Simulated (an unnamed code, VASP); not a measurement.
# Zn in VASP and in the unnamed code

Contents of INCAR:

```
SYSTEM = Zn
PREC     = Accurate       ! precision mode
ENCUT    = 520            ! plane-wave cutoff, eV
EDIFF    = 1E-7           ! SCF threshold, eV
ISMEAR   = 0              ! smearing method
SIGMA    = 0.15           ! smearing width, eV
LREAL    = .FALSE.        ! projectors in reciprocal space
LASPH    = .TRUE.         ! aspherical terms in the spheres
NELM     = 80             ! most SCF steps
ALGO     = Fast           ! electronic algorithm
ISIF     = 2              ! what is computed and relaxed
LWAVE    = .FALSE.        ! write WAVECAR
LCHARG   = .TRUE.         ! write CHGCAR
GGA      = PS             ! functional
LELF     = .TRUE.         ! ELF
LVHAR    = .TRUE.       
NBANDS   = 19             ! bands
```

File KPOINTS:

```
Automatic mesh
0
G
  24 24 10
  0 0 0
```

File POSCAR:

```
Zn
1.0
    2.7047700240      0.0000000000      0.0000000000
   -1.3523850120      2.3423995522      0.0000000000
    0.0000000000      0.0000000000      4.7982990000
Zn
2
Direct
    0.3333333333      0.6666666667      0.2500000000
    0.6666666667      0.3333333333      0.7500000000
```

Input for the unnamed code:

```yaml
crystal:
  lattice:
    - [2.704770024, 0.0, 0.0]
    - [-1.352385012, 2.3423995522, 0.0]
    - [0.0, 0.0, 4.798299]
  atoms:
    - { symbol: Zn, position: [0.3333333333, 0.6666666667, 0.25] }
    - { symbol: Zn, position: [0.6666666667, 0.3333333333, 0.75] }
basis:
  ecutwfc: 420
kpoints:
  mp_grid: { grid: [24, 24, 10] }
hamiltonian:
  xc: pbesol
scf:
  occupations: { method: gaussian, width: 0.15 }
output:
  forces: true
  stress: true
  eigenvalues: true
```

Change from the starting cell: strain +0.015 along x and y, -0.030 along z, atoms carried along.

Alike in both runs: task single point; functional PBEsol; k mesh 24 × 24 × 10; occupations gaussian, width 0.15 eV; no spin polarisation.

|  | VASP | unnamed code |
| --- | --- | --- |
| version | VASP 6.6.1 | unnamed code |
| potentials or method | VASP PAW PBE potentials, release 64 (Zn) | scalar-relativistic, plane waves, PAW |
| plane-wave cutoff (eV) | 520 | 420 |
| valence electrons in the cell | 24 | 24 |

|  | VASP | unnamed code | unnamed code less VASP |
| --- | --- | --- | --- |
| gap on the k mesh at the Fermi level (eV) | none | none | - |
| pressure (GPa) | -5.4 | -5.9 | -0.53 |
| traceless stress, the component that is largest in VASP (GPa) | 1.16 | 1.25 | +0.093 |

VASP's potentials were made for PBE, not for PBEsol. A gap of «none» marks a metal or a gap that the smearing closes. With one functional, cell and mesh, what is left measures potentials, basis and numerics.

Time and hardware:

|  | VASP | unnamed code |
| --- | --- | --- |
| wall time | not given | 9.4 s |
| run on | 1 core | 1 thread |
| processor | Intel Xeon 6975P-C (Granite Rapids) | Arm Neoverse V1 |
| launch command | `mpirun -np 1 vasp_std > vasp.out` | `dft run input.yaml --threads 1 --pin off --max-ram 2560MiB --backend cpu --events-out ev --progress --plain --runs-dir out` |

Each time is that of a single run on a host shared with other jobs, which can slow it. A time includes anything else that the run computed. The unnamed code was a development build.
